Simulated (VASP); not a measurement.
# Ga15H2N16 (a cell with a defect) in VASP: single point with PBE

Aim: the single point of Ga15H2N16 (a cell with a defect) with PBE.

Program: VASP 6.6.1. These are calculated values, not measurements. Logs are shortened: lines on timing, memory, paths and dates and some standing lists are left out, and cuts for length are marked.

**1. The cell of the first run**

The cell holds a defect, 33 atoms: a = 6.437 Å, b = 6.437 Å, c = 10.487 Å, α = 90.00°, β = 90.00°, γ = 120.00°.

**2. Single point, PBE, collinear spin**

The input, INCAR:

```
SYSTEM = Ga15H2N16
PREC = Accurate
ENCUT = 520
EDIFF = 1E-6
ISMEAR = 0
SIGMA = 0.01
LREAL = Auto
LASPH = .True.
NELM = 150
ALGO = Normal
ISIF = 2
LWAVE = .False.
LCHARG = .False.
ISPIN = 2
MAGMOM = 0 0 0 0 0 0 0 0 0 0 0 0 0 0 0 0.01 0.02 0.08 0 0 0.04 0.01 0.01 0.02 0.02 0.06 0.6 0.58 0.05 0.06 0.01 0 0
LORBIT = 11
NUPDOWN = 2.0
GGA = PE
NBANDS = 164
NELECT = 276.0
```

The input, KPOINTS:

```
Automatic mesh
0
Gamma
  1 1 1
  0.25 0.25 0.25
```

The input, POSCAR:

```
Ga15H2N16
1.0
    6.4372426918      0.0000000000      0.0000000000
   -3.2186213459      5.5748157015      0.0000000000
    0.0000000000      0.0000000000     10.4870679887
Ga N H
15 16 2
Direct
    0.3320274009      0.1626210340      0.2458789715
    0.1679211454      0.3404110630      0.5016756116
    0.3255482549      0.1613100508      0.7506708992
    0.1640572545      0.3335004503      1.0000712947
    0.3331068537      0.6626029404      0.2493540634
    0.1731658001      0.8380268708      0.5018282414
    0.3323591702      0.6639140403      0.7517076544
    0.1646779221      0.8312560350      0.9993446038
    0.8331720778      0.1618742114      0.2461451422
    0.8355471068      0.1606851511      0.7514797973
    0.6640768456      0.3315458851      0.9986678815
    0.8319465243      0.6580984306      0.2459874171
    0.6597720883      0.8304555543      0.5025685642
    0.8361306271      0.6700090498      0.7498485849
    0.6631606494      0.8303891271      0.9997462070
    0.3233274595      0.1683331009      0.4349508022
    0.1663280193      0.3303699494      0.1883068387
    0.3298310046      0.1650594995      0.9397516715
    0.1655723140      0.3322093920      0.6887860906
    0.3325264965      0.6688648771      0.4385285403
    0.1664215319      0.8290360526      0.1885156784
    0.3311320229      0.6652485735      0.9392275464
    0.1668179265      0.8315246275      0.6891549904
    0.8407083980      0.1625216717      0.4360366000
    0.6651236180      0.3271803717      0.1881728362
    0.8310101333      0.1638098101      0.9398787946
    0.6648129251      0.3301636602      0.7098415527
    0.8520882603      0.7041030473      0.4312162249
    0.6657947362      0.8283534828      0.1889303923
    0.8318419951      0.6656946113      0.9390975547
    0.6644382996      0.8303307112      0.6891379490
    0.4985772207      0.2725525221      0.4647439443
    0.7596470719      0.2543978321      0.4695725206
```

Potentials or basis: VASP PAW PBE potentials, release 64 (Ga_d, N, H).

Run with:

```sh
> cat potpaw_PBE.64/Ga_d/POTCAR potpaw_PBE.64/N/POTCAR potpaw_PBE.64/H/POTCAR > POTCAR
> mpirun -np 1 vasp_std > vasp.out
```

OUTCAR:

```text
SYSTEM = Ga15H2N16
   PREC = Accurate
   ENCUT = 520
   EDIFF = 1E-6
   ISMEAR = 0
   LREAL = Auto
   LASPH = .True.
   NELM = 150
   ISIF = 2
   ISPIN = 2
   LORBIT = 11
   NUPDOWN = 2.0
   GGA = PE
   NELECT = 276.0

 ion  position               nearest neighbor table
   1  0.332  0.163  0.246-  25 1.95  17 1.95  21 1.95  16 1.98
   2  0.168  0.340  0.502-  20 1.95  24 1.95  16 1.96  19 1.96
   3  0.326  0.161  0.751-  27 1.94  23 1.95  19 1.96  18 1.98
   4  0.164  0.334  0.000-  22 1.96  26 1.96  18 1.97  17 1.97
   5  0.333  0.663  0.249-  17 1.96  29 1.96  21 1.96  20 1.98
   6  0.173  0.838  0.502-  28 1.94  20 1.95  23 1.96  16 1.97
[... 18 lines left out ...]
  25  0.665  0.327  0.188-  12 1.94   1 1.95   9 1.96  11 1.99
  26  0.831  0.164  0.940-   4 1.96  15 1.96  11 1.96  10 1.98
  27  0.665  0.330  0.710-   3 1.94  14 1.94  10 1.95
  28  0.852  0.704  0.431-  13 1.94   6 1.94  12 1.96
  29  0.666  0.828  0.189-   9 1.95   5 1.96  12 1.97  15 1.98
  30  0.832  0.666  0.939-   8 1.96  15 1.96  11 1.96  14 1.98
  31  0.664  0.830  0.689-  10 1.95  13 1.96  14 1.96   7 1.96
  32  0.499  0.273  0.465-  16 1.03
  33  0.760  0.254  0.470-  24 1.03

  LATTYP: Found a hexagonal cell.
 ALAT       =     6.4372426918
 C/A-ratio  =     1.6291242215

  Lattice vectors:

 A1 = (   6.4372426918,   0.0000000000,   0.0000000000)
 A2 = (  -3.2186213459,   5.5748157015,   0.0000000000)
 A3 = (   0.0000000000,   0.0000000000,  10.4870679887)

Analysis of symmetry for initial positions (statically):
=====================================================================
 Subroutine PRICEL returns:
 Original cell was already a primitive cell.

 Routine SETGRP: Setting up the symmetry group for a
 hexagonal supercell.

 Subroutine GETGRP returns: Found  1 space group operations
 (whereof  1 operations were pure point group operations)
 out of a pool of 24 trial point group operations.

The static configuration has the point symmetry C_1 .

Analysis of symmetry for dynamics (positions and initial velocities):
=====================================================================
 Subroutine PRICEL returns:
 Original cell was already a primitive cell.

 Routine SETGRP: Setting up the symmetry group for a
 hexagonal supercell.

 Subroutine GETGRP returns: Found  1 space group operations
 (whereof  1 operations were pure point group operations)
 out of a pool of 24 trial point group operations.

The dynamic configuration has the point symmetry C_1 .

Analysis of structural, dynamic, and magnetic symmetry:
=====================================================================
 Subroutine PRICEL returns:
 Original cell was already a primitive cell.

 Routine SETGRP: Setting up the symmetry group for a
 hexagonal supercell.

 Subroutine GETGRP returns: Found  1 space group operations
 (whereof  1 operations were pure point group operations)
 out of a pool of 24 trial point group operations.

The overall configuration has the point symmetry C_1 .

 Subroutine INISYM returns: Found  1 space group operations
 (whereof  1 operations are pure point group operations),
 and found     1 'primitive' translations

----------------------------------------------------------------------------------------

                                     Primitive cell

  volume of cell :     376.3436

  direct lattice vectors                    reciprocal lattice vectors
     6.437242692  0.000000000  0.000000000     0.155346015  0.089689064  0.000000000
    -3.218621346  5.574815702  0.000000000     0.000000000  0.179378127  0.000000000
     0.000000000  0.000000000 10.487067989     0.000000000  0.000000000  0.095355537

  length of vectors
     6.437242692  6.437242692 10.487067989     0.179378127  0.179378127  0.095355537

  position of ions in fractional coordinates (direct lattice)
     0.332027401  0.162621034  0.245878971
     0.167921145  0.340411063  0.501675612
     0.325548255  0.161310051  0.750670899
     0.164057255  0.333500450  0.000071295
     0.333106854  0.662602940  0.249354063
     0.173165800  0.838026871  0.501828241
[... 25 lines left out ...]
     0.498577221  0.272552522  0.464743944
     0.759647072  0.254397832  0.469572521

[... 71 lines left out ...]
   number of dos      NEDOS =    301   number of ions     NIONS =     33
   total plane-waves  NPLWV = 184320
   dimension x,y,z NGX =    48 NGY =   48 NGZ =   80
   dimension x,y,z NGXF=    96 NGYF=   96 NGZF=  160
   ions per type =              15  16   2
   NGX,Y,Z   is equivalent  to a cutoff of  12.40, 12.40, 12.68 a.u.
   NGXF,Y,Z  is equivalent  to a cutoff of  24.79, 24.79, 25.36 a.u.
 SYSTEM =  Ga15H2N16
   PREC   = accura    normal or accurate (medium, high low for compatibility)
   ISTART =      0    job   : 0-new  1-cont  2-samecut
   ICHARG =      2    charge: 1-file 2-atom 10-const
   ISPIN  =      2    spin polarized calculation?
   LNONCOLLINEAR =      F non collinear calculations
   LSORBIT =      F    spin-orbit coupling
   LASPH  =      T    aspherical Exc in radial PAW
   ENCUT  =  520.0 eV  38.22 Ry    6.18 a.u.  11.97 11.97 19.50*2*pi/ulx,y,z
   NELM   =    150;   NELMIN=  2; NELMDL= -5     # of ELM steps
   EDIFF  = 0.1E-05   stopping-criterion for ELM
   LREAL  =      T    real-space projection
   EDIFFG = 0.1E-04   stopping-criterion for IOM
   NSW    =      0    number of steps for IOM
   IBRION =     -1    ionic relax: 0-MD 1-quasi-New 2-CG
   NFREE  =      0    steps in history (QN), initial steepest desc. (CG)
   ISIF   =      2    stress and relaxation
   ISYM   =      2    0-nonsym 1-usesym 2-fastsym
   POTIM  = 0.5000    time-step for ionic-motion
   TEBEG  =    0.0;   TEEND  =   0.0 temperature during run
   PSTRESS=    0.0 pullay stress
   NELECT =     276.0000    total number of electrons
   NUPDOWN=       2.0000    fix difference up-down
   EMIN   =  10.00;   EMAX   =-10.00  energy-range for DOS
   EFERMI =   0.00;   METHOD = LEGACY
   ISMEAR =     0;   SIGMA  =   0.01  broadening in eV -4-tet -1-fermi 0-gaus
   EFERMI_NEDOS =   21; number of points for ismear=-14 and -15
   IALGO  =     38    algorithm
   IMIX   =      4    mixing-type and parameters
     AMIX     =   0.40;   BMIX     =  1.00
     AMIX_MAG =   1.60;   BMIX_MAG =  1.00
  volume/ion in A,a.u.               =      11.40        76.96
  Fermi-wavevector in a.u.,A,eV,Ry     =   1.476329  2.789857 29.654525  2.179546
  Thomas-Fermi vector in A             =   2.590869
   LORBIT       =     11    0 simple, 1 ext, 2 COOP (PROOUT), +10 PAW based schemes
   GGA     = PE    functional components
   LHFCALC =     F    Hartree Fock is set to
   AEXX    =    0.0000 exact exchange contribution
   IVDW    =     0    specifies the selected vdW correction
   LEPSILON=     F    determine dielectric tensor
   LRPA    =     F    only Hartree local field effects (RPA)
 spin polarized calculation
 Gauss-broadening in eV      SIGMA  =   0.01
  energy-cutoff  :      520.00
  volume of cell :      376.34
 maximum number of plane-waves:     10144
   NGX = 23   NGY = 23   NGZ = 39

 number of electron     275.9999990 magnetization       1.9999884

 Free energy of the ion-electron system (eV)
  ---------------------------------------------------
  ext. energy  EPLUGINS =         0.00000000
  ---------------------------------------------------
  free energy    TOTEN  =      -204.14827303 eV

  energy without entropy =     -204.14827303  energy(sigma->0) =     -204.14827303

 E-fermi :   4.0135     XC(G=0): -11.2720

 val. band max:        3.9725782527   @ k =  -0.2500   0.5000   0.2500
 cond. band min:       4.4101042669   @ k =  -0.2500   0.5000   0.2500
 fundamental gap:      0.4375260143
 Fermi energy:         4.0902039679

 spin component 1

 k-point     1 :       0.2500    0.2500    0.2500
  band No.  band energies     occupation
      1     -11.2860      1.00000
      2     -10.9825      1.00000
      3     -10.7273      1.00000
      4     -10.6064      1.00000
      5     -10.4770      1.00000
      6     -10.4448      1.00000
[... 907 lines left out ...]
    149      10.6117      0.00000
    150      10.6409      0.00000
 Fermi energy:         4.0135368461

 spin component 2

 k-point     1 :       0.2500    0.2500    0.2500
  band No.  band energies     occupation
      1     -11.2335      1.00000
      2     -10.9339      1.00000
      3     -10.6413      1.00000
      4     -10.5106      1.00000
      5     -10.4132      1.00000
      6     -10.3673      1.00000
[... 907 lines left out ...]
    149      10.6609      0.00000
    150      10.7265      0.00000
 [bands above 150 left out]

------------------------ aborting loop because EDIFF is reached ----------------------------------------

  FORCE on cell =-STRESS in cart. coord.  units (eV):
  Direction    XX          YY          ZZ          XY          YZ          ZX
  --------------------------------------------------------------------------------------
  -------------------------------------------------------------------------------------
  Total       -7.3021292     -9.3677628     -4.4649765     -0.1222046      0.2534308     -0.0192020
  in kB      -31.0867710    -39.8806279    -19.0083876     -0.5202519      1.0789108     -0.0817473
  external PRESSURE =     -29.9919288 kB  Pullay stress =       0.0000000 kB

 VOLUME and BASIS-vectors are now :
 -----------------------------------------------------------------------------
  energy-cutoff  :      520.00
  volume of cell :      376.34
      direct lattice vectors                 reciprocal lattice vectors
     6.437242692  0.000000000  0.000000000     0.155346015  0.089689064  0.000000000
    -3.218621346  5.574815702  0.000000000     0.000000000  0.179378127  0.000000000
     0.000000000  0.000000000 10.487067989     0.000000000  0.000000000  0.095355537

 POSITION                                       TOTAL-FORCE (eV/Angst)
 -----------------------------------------------------------------------------------
      1.61393      0.90658      2.57855        -0.048076      0.040628     -0.077680
     -0.01471      1.89773      5.26111        -0.047491     -0.014085      0.037089
      1.57644      0.89927      7.87234        -0.024376      0.072936      0.053298
     -0.01734      1.85920      0.00075         0.103259     -0.025490     -0.009733
      0.01162      3.69389      2.61499        -0.047780      0.038010     -0.026948
     -1.58258      4.67185      5.26271         0.066967     -0.120007      0.077093
[... 25 lines left out ...]
      2.33222      1.51943      4.87380         0.013964     -0.100850      0.049934
      4.07122      1.41822      4.92444        -0.078140      0.076887      0.002070
 -----------------------------------------------------------------------------------
    total drift:                                0.004100      0.006519      0.002669

  FREE ENERGIE OF THE ION-ELECTRON SYSTEM (eV)
  ---------------------------------------------------
  free  energy   TOTEN  =      -204.1482730300 eV

  energy  without entropy=     -204.1482730300  energy(sigma->0) =     -204.14827303

 total charge

# of ion       s       p       d       tot
------------------------------------------
    1        0.788   0.859  10.160  11.807
    2        0.787   0.873  10.164  11.825
    3        0.791   0.871  10.162  11.824
    4        0.788   0.856  10.161  11.805
    5        0.786   0.852  10.159  11.797
    6        0.785   0.868  10.159  11.812
[... 25 lines left out ...]
   32        0.625   0.083   0.000   0.708
   33        0.630   0.085   0.000   0.715
--------------------------------------------------
tot         32.882  52.649 152.404 237.936

 magnetization (x)

# of ion       s       p       d       tot
------------------------------------------
    1       -0.001   0.000   0.002   0.001
    2       -0.001  -0.001   0.001  -0.001
    3       -0.005  -0.007   0.011  -0.001
    4       -0.001   0.002   0.003   0.004
    5       -0.001  -0.001   0.002  -0.000
    6       -0.004  -0.007   0.010  -0.002
[... 25 lines left out ...]
   32        0.001   0.001   0.000   0.002
   33        0.001   0.001   0.000   0.002
--------------------------------------------------
tot          0.011   1.298   0.083   1.393
```

Run time: 36 min. Hardware: 1 thread of Oxide Virtual Turin-like, shared host; peak memory 0.83 GiB.

Results:

```
Free energy                                           : -204.1483 eV
Largest force                                         : 0.158 eV/Å
Net moment                                            : 2.00 μB per cell
Site moments                                          : Ga +0.00, -0.00, +0.01 (each value once); N +0.03, +0.01, +0.06, +0.00, +0.04, +0.02, +0.50, +0.49, +0.05 (each value once); H +0.00 μB
Valence electrons inside the program's atomic spheres : Ga 11.81, 11.82, 11.80, 11.79 (each value once); N 3.81, 3.71, 3.70, 3.72, 3.62 (each value once); H 0.71
```

Forces on the atoms (eV/Å):
```
Ga  -0.048  0.041 -0.078
Ga  -0.047 -0.014  0.037
Ga  -0.024  0.073  0.053
Ga   0.103 -0.025 -0.010
Ga  -0.048  0.038 -0.027
Ga   0.067 -0.120  0.077
Ga  -0.038  0.031  0.010
Ga   0.037 -0.005  0.005
Ga  -0.040  0.044  0.029
Ga  -0.058  0.031 -0.073
Ga   0.018 -0.018 -0.029
Ga  -0.083  0.049 -0.022
Ga   0.025  0.054 -0.002
Ga  -0.085 -0.006 -0.011
Ga   0.049 -0.044 -0.014
N    0.048  0.026  0.041
N   -0.036  0.005  0.010
N   -0.005 -0.016  0.005
N    0.010 -0.003  0.020
N    0.029  0.039 -0.005
N    0.005  0.006  0.009
N    0.008 -0.008 -0.011
N    0.021 -0.017 -0.089
N    0.055 -0.076 -0.055
N   -0.012 -0.001  0.035
N    0.010  0.006  0.027
N    0.059  0.000 -0.020
N    0.033 -0.033  0.013
N   -0.001 -0.014 -0.008
N   -0.012 -0.015  0.015
N    0.022  0.000  0.014
H    0.014 -0.101  0.050
H   -0.078  0.077  0.002
```

Caveat: the k points lie up to 0.56 Å⁻¹ apart; the cell carries a net charge on a neutralising background, which shifts energy and pressure; the cell is charged against a uniform background, so pressure and absolute levels hang on convention; the total moment is fixed, so each spin has its own Fermi level and the state may be an excited one.
